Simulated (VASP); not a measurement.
# TlAgTe2 (I-4m2) in VASP: electric field gradients with LDA

Aim: the electric field gradients of TlAgTe2 with LDA.

All numbers are computed with VASP 6.6.1; they aren't measurements. Logs are shortened: lines on timing, memory, paths and dates and some standing lists are left out, and cuts for length are marked.

## 1. The cell of the first run

Symmetry: I-4m2, No. 119, tetragonal system. Conventional cell: a = 3.867 Å, b = 3.867 Å, c = 15.014 Å, α = 90.00°, β = 90.00°, γ = 90.00°. Within 4.4 Å of Tl (site symmetry -4m2) lie 8 Te at 3.37 Å and 4 Tl at 3.87 Å and 4 Ag at 4.22 Å. Within 3.5 Å of Ag (site symmetry -4m2) lie 4 Te at 2.63 Å. Te (site symmetry 2mm) has 2 Ag at 2.63 Å and 4 Tl at 3.37 Å within 3.5 Å.

## 2. Electric field gradients, LDA (28.07 Å³/atom)

INCAR reads:

```
SYSTEM = TlAgTe2
PREC     = Accurate       ! precision mode
ENCUT    = 520            ! plane-wave cutoff, eV
EDIFF    = 1E-8           ! SCF threshold, eV
ISMEAR   = -1             ! smearing method
SIGMA    = 0.05           ! smearing width, eV
LREAL    = .False.        ! projectors in reciprocal space
LASPH    = .True.         ! aspherical terms in the spheres
NELM     = 80             ! most SCF steps
ALGO     = Normal         ! electronic algorithm
ISIF     = 2              ! what is computed and relaxed
LWAVE    = .False.        ! write WAVECAR
LCHARG   = .False.        ! write CHGCAR
LEFG     = .True.       
NBANDS   = 26             ! bands
```

KPOINTS reads:

```
regular mesh
0
Gamma
  13 13 13
  0 0 0
```

POSCAR reads:

```
TlAgTe2
1.0
   -1.9335102663      1.9335102663      7.5071495543
    1.9335102663     -1.9335102663      7.5071495543
    1.9335102663      1.9335102663     -7.5071495543
Tl Ag Te
1 1 2
Direct
    0.0000000000      0.0000000000      0.0000000000
    0.7500000000      0.2500000000      0.5000000000
    0.3690000000      0.3690000000      0.0000000000
    0.6310000000      0.6310000000      0.0000000000
```

Potentials or basis: VASP PAW LDA potentials, release 64 (Tl_d, Ag, Te).

Run with:

```console
> cat potpaw_LDA.64/Tl_d/POTCAR potpaw_LDA.64/Ag/POTCAR potpaw_LDA.64/Te/POTCAR > POTCAR
> mpirun -np 1 vasp_std > vasp.out
```

OUTCAR:

```text
SYSTEM = TlAgTe2
   PREC = Accurate
   ENCUT = 520
   EDIFF = 1E-8
   ISMEAR = -1
   LREAL = .False.
   LASPH = .True.
   NELM = 80
   ISIF = 2

 ion  position               nearest neighbor table
   1  0.000  0.000  0.000-   4 3.37   4 3.37   4 3.37   3 3.37   4 3.37   3 3.37   3 3.37   3 3.37

   2  0.750  0.250  0.500-   3 2.63   4 2.63   3 2.63   4 2.63
   3  0.369  0.369  0.000-   2 2.63   2 2.63   1 3.37   1 3.37   1 3.37   1 3.37
   4  0.631  0.631  0.000-   2 2.63   2 2.63   1 3.37   1 3.37   1 3.37   1 3.37

  LATTYP: Found a body centered tetragonal cell.
 ALAT       =     3.8670205326
 C/A-ratio  =     3.8826530612

  Lattice vectors:

 A1 = (  -1.9335102663,   1.9335102663,   7.5071495543)
 A2 = (   1.9335102663,  -1.9335102663,   7.5071495543)
 A3 = (   1.9335102663,   1.9335102663,  -7.5071495543)

Analysis of symmetry for initial positions (statically):
=====================================================================
 Subroutine PRICEL returns:
 Original cell was already a primitive cell.

 Routine SETGRP: Setting up the symmetry group for a
 body centered tetragonal supercell.

 Subroutine GETGRP returns: Found  8 space group operations
 (whereof  8 operations were pure point group operations)
 out of a pool of 16 trial point group operations.

The static configuration has the point symmetry D_2d.

Analysis of symmetry for dynamics (positions and initial velocities):
=====================================================================
 Subroutine PRICEL returns:
 Original cell was already a primitive cell.

 Routine SETGRP: Setting up the symmetry group for a
 body centered tetragonal supercell.

 Subroutine GETGRP returns: Found  8 space group operations
 (whereof  8 operations were pure point group operations)
 out of a pool of 16 trial point group operations.

The dynamic configuration has the point symmetry D_2d.

 Subroutine INISYM returns: Found  8 space group operations
 (whereof  8 operations are pure point group operations),
 and found     1 'primitive' translations

----------------------------------------------------------------------------------------

                                     Primitive cell

  volume of cell :     112.2608

  direct lattice vectors                    reciprocal lattice vectors
    -1.933510266  1.933510266  7.507149554     0.000000000  0.258597024  0.066603176
     1.933510266 -1.933510266  7.507149554     0.258597024  0.000000000  0.066603176
     1.933510266  1.933510266 -7.507149554     0.258597024  0.258597024  0.000000000

  length of vectors
     7.989631927  7.989631927  7.989631927     0.267036334  0.267036334  0.365711418

  position of ions in fractional coordinates (direct lattice)
     0.000000000  0.000000000  0.000000000
     0.750000000  0.250000000  0.500000000
     0.369000000  0.369000000  0.000000000
     0.631000000  0.631000000  0.000000000

  ion indices of the primitive-cell ions
   primitive index   ion index
                 1           1
                 2           2
                 3           3
                 4           4

----------------------------------------------------------------------------------------

 KPOINTS: regular mesh

Automatic generation of k-mesh.
 Grid dimensions read from file:
 generate k-points for:   13   13   13

 Generating k-lattice:

  Cartesian coordinates                     Fractional coordinates (reciprocal lattice)
     0.000000000  0.019892079  0.005123321     0.076923077  0.000000000  0.000000000
     0.019892079  0.000000000  0.005123321     0.000000000  0.076923077  0.000000000
     0.019892079  0.019892079  0.000000000     0.000000000  0.000000000  0.076923077

  Length of vectors
     0.020541256  0.020541256  0.028131648

  Shift w.r.t. Gamma in fractional coordinates (k-lattice)
     0.000000000  0.000000000  0.000000000

 Subroutine IBZKPT returns following result:
 ===========================================

 Found    196 irreducible k-points:

 Following reciprocal coordinates:
            Coordinates               Weight
  0.000000  0.000000  0.000000      1.000000
  0.076923  0.000000 -0.000000      8.000000
  0.153846  0.000000  0.000000      8.000000
  0.230769  0.000000 -0.000000      8.000000
  0.307692  0.000000  0.000000      8.000000
  0.384615  0.000000  0.000000      8.000000
[... 16 lines left out ...]
  0.384615  0.153846  0.000000     16.000000
  0.461538  0.153846 -0.000000     16.000000
 [... further k-points ...]
   k-points           NKPTS =    196   k-points in BZ     NKDIM =    196   number of bands    NBANDS=     26
   number of dos      NEDOS =    301   number of ions     NIONS =      4
   total plane-waves  NPLWV = 216000
   dimension x,y,z NGX =    60 NGY =   60 NGZ =   60
   dimension x,y,z NGXF=   120 NGYF=  120 NGZF=  120
   ions per type =               1   1   2
   NGX,Y,Z   is equivalent  to a cutoff of  12.48, 12.48, 12.48 a.u.
   NGXF,Y,Z  is equivalent  to a cutoff of  24.97, 24.97, 24.97 a.u.
 SYSTEM =  TlAgTe2
   PREC   = accura    normal or accurate (medium, high low for compatibility)
   ISTART =      0    job   : 0-new  1-cont  2-samecut
   ICHARG =      2    charge: 1-file 2-atom 10-const
   ISPIN  =      1    spin polarized calculation?
   LNONCOLLINEAR =      F non collinear calculations
   LSORBIT =      F    spin-orbit coupling
   LASPH  =      T    aspherical Exc in radial PAW
   ENCUT  =  520.0 eV  38.22 Ry    6.18 a.u.  14.86 14.86 14.86*2*pi/ulx,y,z
   NELM   =     80;   NELMIN=  2; NELMDL= -5     # of ELM steps
   EDIFF  = 0.1E-07   stopping-criterion for ELM
   LREAL  =      F    real-space projection
   EDIFFG = 0.1E-06   stopping-criterion for IOM
   NSW    =      0    number of steps for IOM
   IBRION =     -1    ionic relax: 0-MD 1-quasi-New 2-CG
   NFREE  =      0    steps in history (QN), initial steepest desc. (CG)
   ISIF   =      2    stress and relaxation
   ISYM   =      2    0-nonsym 1-usesym 2-fastsym
   POTIM  = 0.5000    time-step for ionic-motion
   TEBEG  =    0.0;   TEEND  =   0.0 temperature during run
   PSTRESS=    0.0 pullay stress
   NELECT =      36.0000    total number of electrons
   NUPDOWN=      -1.0000    fix difference up-down
   EMIN   =  10.00;   EMAX   =-10.00  energy-range for DOS
   EFERMI =   0.00;   METHOD = LEGACY
   ISMEAR =    -1;   SIGMA  =   0.05  broadening in eV -4-tet -1-fermi 0-gaus
   EFERMI_NEDOS =   21; number of points for ismear=-14 and -15
   IALGO  =     38    algorithm
   IMIX   =      4    mixing-type and parameters
     AMIX     =   0.40;   BMIX     =  1.00
     AMIX_MAG =   1.60;   BMIX_MAG =  1.00
  volume/ion in A,a.u.               =      28.07       189.39
  Fermi-wavevector in a.u.,A,eV,Ry     =   1.120555  2.117541 17.084052  1.255642
  Thomas-Fermi vector in A             =   2.257202
   LORBIT       =      0    0 simple, 1 ext, 2 COOP (PROOUT), +10 PAW based schemes
   GGA     = CA    functional components
   LHFCALC =     F    Hartree Fock is set to
   AEXX    =    0.0000 exact exchange contribution
   IVDW    =     0    specifies the selected vdW correction
   LEPSILON=     F    determine dielectric tensor
   LRPA    =     F    only Hartree local field effects (RPA)
 non-spin polarized calculation
  energy-cutoff  :      520.00
  volume of cell :      112.26
 maximum number of plane-waves:      3046
   NGX = 29   NGY = 29   NGZ = 29

 number of electron      36.0000002 magnetization

 Free energy of the ion-electron system (eV)
  ---------------------------------------------------
  ext. energy  EPLUGINS =         0.00000000
  ---------------------------------------------------
  free energy    TOTEN  =       -14.09710330 eV

  energy without entropy =      -14.07253001  energy(sigma->0) =      -14.08481666

 E-fermi :   5.9131     XC(G=0): -10.1443

 val. band max:        5.9125744691   @ k =  -0.2308   0.2308   0.0769
 cond. band min:       5.9144192923   @ k =  -0.2308   0.2308   0.1538
 fundamental gap:      0.0018448232
 Fermi energy:         5.9131059194

 k-point     1 :       0.0000    0.0000    0.0000
  band No.  band energies     occupation
      1      -6.1628      2.00000
      2      -5.2449      2.00000
      3      -5.1179      2.00000
      4      -5.0168      2.00000
      5      -4.9441      2.00000
      6      -4.9441      2.00000
[... 18 lines left out ...]
     25      12.0273      0.00000
     26      12.3165      0.00000

 k-point     2 :       0.0769    0.0000   -0.0000
  band No.  band energies     occupation
      1      -6.1203      2.00000
      2      -5.2814      2.00000
      3      -5.1103      2.00000
      4      -5.0117      2.00000
      5      -4.9430      2.00000
      6      -4.9058      2.00000
[... 18 lines left out ...]
     25      12.2819      0.00000
     26      12.7326      0.00000

 k-point     3 :       0.1538    0.0000    0.0000
  band No.  band energies     occupation
      1      -5.9978      2.00000
      2      -5.3493      2.00000
      3      -5.0917      2.00000
      4      -4.9950      2.00000
      5      -4.9400      2.00000
      6      -4.9194      2.00000
[... 572 lines left out ...]
 k-point    23 :       0.3846    0.1538    0.0000
  band No.  band energies     occupation
      1      -5.4697      2.00000
      2      -5.3307      2.00000
      3      -5.0037      2.00000
      4      -4.9574      2.00000
      5      -4.8936      2.00000
      6      -4.8223      2.00000
[... 18 lines left out ...]
     25      13.1042      0.00000
     26      13.8106      0.00000

 k-point    24 :       0.4615    0.1538   -0.0000
  band No.  band energies     occupation
      1      -5.4578      2.00000
      2      -5.2972      2.00000
      3      -5.0003      2.00000
      4      -4.9525      2.00000
      5      -4.8722      2.00000
      6      -4.7663      2.00000
[... 18 lines left out ...]
     25      13.0324      0.00000
     26      13.7932      0.00000

 [... further k-points ...]

------------------------ aborting loop because EDIFF is reached ----------------------------------------

  FORCE on cell =-STRESS in cart. coord.  units (eV):
  Direction    XX          YY          ZZ          XY          YZ          ZX
  --------------------------------------------------------------------------------------
  -------------------------------------------------------------------------------------
  Total       -0.3344160     -0.3344160      2.0827425      0.0000000      0.0000000      0.0000000
  in kB       -4.7727602     -4.7727602     29.7247446      0.0000000      0.0000000      0.0000000
  external PRESSURE =       6.7264080 kB  Pullay stress =       0.0000000 kB

 VOLUME and BASIS-vectors are now :
 -----------------------------------------------------------------------------
  energy-cutoff  :      520.00
  volume of cell :      112.26
      direct lattice vectors                 reciprocal lattice vectors
    -1.933510266  1.933510266  7.507149554     0.000000000  0.258597024  0.066603176
     1.933510266 -1.933510266  7.507149554     0.258597024  0.000000000  0.066603176
     1.933510266  1.933510266 -7.507149554     0.258597024  0.258597024  0.000000000

 POSITION                                       TOTAL-FORCE (eV/Angst)
 -----------------------------------------------------------------------------------
      0.00000      0.00000      0.00000        -0.000000     -0.000000     -0.000000
      0.00000      1.93351      3.75357        -0.000000     -0.000000     -0.000000
      0.00000      0.00000      5.54028        -0.000000     -0.000000      0.360036
      0.00000      0.00000      9.47402         0.000000      0.000000     -0.360036
 -----------------------------------------------------------------------------------
    total drift:                               -0.000000      0.000000      0.000000

  FREE ENERGIE OF THE ION-ELECTRON SYSTEM (eV)
  ---------------------------------------------------
  free  energy   TOTEN  =       -14.0971033003 eV

  energy  without entropy=      -14.0725300125  energy(sigma->0) =      -14.08481666

 Electric field gradients (V/A^2)
---------------------------------------------------------------------
 ion       V_xx      V_yy      V_zz      V_xy      V_xz      V_yz
---------------------------------------------------------------------
   1      -3.574    -3.574     7.148     0.001     0.000     0.000
   2      23.760    23.760   -47.521    -0.001    -0.001    -0.001
   3      57.319   132.542  -189.860    -0.000    -0.000    -0.000
   4     132.542    57.319  -189.860    -0.000    -0.000    -0.000
---------------------------------------------------------------------

 Electric field gradients after diagonalization (V/A^2)
 (convention: |V_zz| > |V_xx| > |V_yy|)
----------------------------------------------------------------------
 ion       V_xx      V_yy      V_zz     asymmetry (V_yy - V_xx)/ V_zz
----------------------------------------------------------------------
   1      -3.574    -3.573     7.148       0.000
   2      23.761    23.759   -47.521       0.000
   3     132.542    57.319  -189.860       0.396
   4     132.542    57.319  -189.860       0.396
----------------------------------------------------------------------

           NMR quadrupolar parameters

 Cq : quadrupolar parameter    Cq=e*Q*V_zz/h
 eta: asymmetry parameters     (V_yy - V_xx)/ V_zz
 Q  : nuclear electric quadrupole moment in mb (millibarn)
----------------------------------------------------------------------
 ion       Cq(MHz)       eta       Q (mb)
----------------------------------------------------------------------
   1       0.017       0.000       1.000
   2      -0.115       0.000       1.000
   3      -0.459       0.396       1.000
   4      -0.459       0.396       1.000
----------------------------------------------------------------------
```

Run time: 50 min. Hardware: 1 thread of Intel Xeon 8259CL, shared host; peak memory 0.83 GiB.

Results:

| Quantity | Value |
| --- | --- |
| Free energy | -14.0971 eV |
| Pressure | 0.7 GPa |
| Largest force | 0.360 eV/Å |
| Band gap on the k mesh | zero (bands 18 and 19 overlap by 1.83 eV) |
| Largest electric field gradient by atom | Tl +7.1; Ag -47.5; Te -189.9 V/Å² |

Forces on the atoms (eV/Å):
```
Tl   0.000  0.000  0.000
Ag   0.000  0.000  0.000
Te   0.000  0.000  0.360
Te   0.000  0.000 -0.360
```

Electric field gradients, principal values (V/Å²):
| atom | least | middle | greatest (by size) |
| --- | --- | --- | --- |
| 1 Tl | -3.573 | -3.574 | 7.148 |
| 2 Ag | 23.759 | 23.761 | -47.521 |
| 3 Te | 57.319 | 132.542 | -189.860 |
| 4 Te | 57.319 | 132.542 | -189.860 |

Caveat: without QUAD_EFG the Cq values of the log hold for a quadrupole moment of 1 mb, not for the nuclei; spin-orbit coupling is left out, which moves the levels of the heavy elements.
